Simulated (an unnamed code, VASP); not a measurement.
## Gd: VASP beside the unnamed code

The input INCAR:

```
  ALGO = Normal
  EDIFF = 1E-6
  ENCUT = 520
  GGA = CA
  ISIF = 2
  ISMEAR = -1
  ISPIN = 2
  LASPH = T
  LCHARG = F
  LMAXMIX = 6
  LORBIT = 11
  LREAL = F
  LWAVE = F
  MAGMOM = 7
  NBANDS = 19
  NELM = 150
  PREC = Accurate
  SIGMA = 0.15
```

File KPOINTS:

```
k-points
0
Gamma
  10 10 10
```

Contents of POSCAR:

```
Gd
1.0
    0.0000000000      2.4779489007      2.4779489007
    2.4779489007      0.0000000000      2.4779489007
    2.4779489007      2.4779489007      0.0000000000
Gd
1
Direct
    0.0000000000      0.0000000000      0.0000000000
```

Input for the unnamed code:

```yaml
crystal:
  lattice:
    - [0.0, 2.477948900674046, 2.477948900674046]
    - [2.477948900674046, 0.0, 2.477948900674046]
    - [2.477948900674046, 2.477948900674046, 0.0]
  atoms:
    - { symbol: Gd, position: [0.0, 0.0, 0.0], spin: 7.0 }
basis:
  ecutwfc: 500.0
kpoints:
  mp_grid:
    grid: [10, 10, 10]
hamiltonian:
  xc: lda
  pseudopotentials:
    kind: paw
magnetization:
  spin_polarized: true
scf:
  occupations:
    method: fermi_dirac
    width: 0.15
output:
  stress: true
```

Alike in both runs: task single point; functional LDA; k mesh 10 × 10 × 10; occupations fermi-dirac, width 0.15 eV; collinear spin.

|  | VASP | unnamed code |
| --- | --- | --- |
| version | VASP 6.6.1 | unnamed code |
| potentials or method | VASP PAW PBE potentials, release 64 (Gd), cutoff 520 eV | plane waves, PAW |
| valence electrons in the cell | 18 | 18 |

```tsv
	VASP	unnamed code	unnamed code less VASP
pressure (GPa)	-1.2	-1.4	-0.16
net moment per atom (μB)	7.17	7.25	+0.075
size of the moment on the site where the two differ most (μB)	6.80	7.09	+0.291
```

VASP's potentials were made for PBE, not for LDA. LDA's correlation is that of Perdew and Zunger in VASP and of Perdew and Wang (1992) in the unnamed code. Site moments also hang on the region over which each program counts them.

Neither program's run includes spin-orbit coupling.
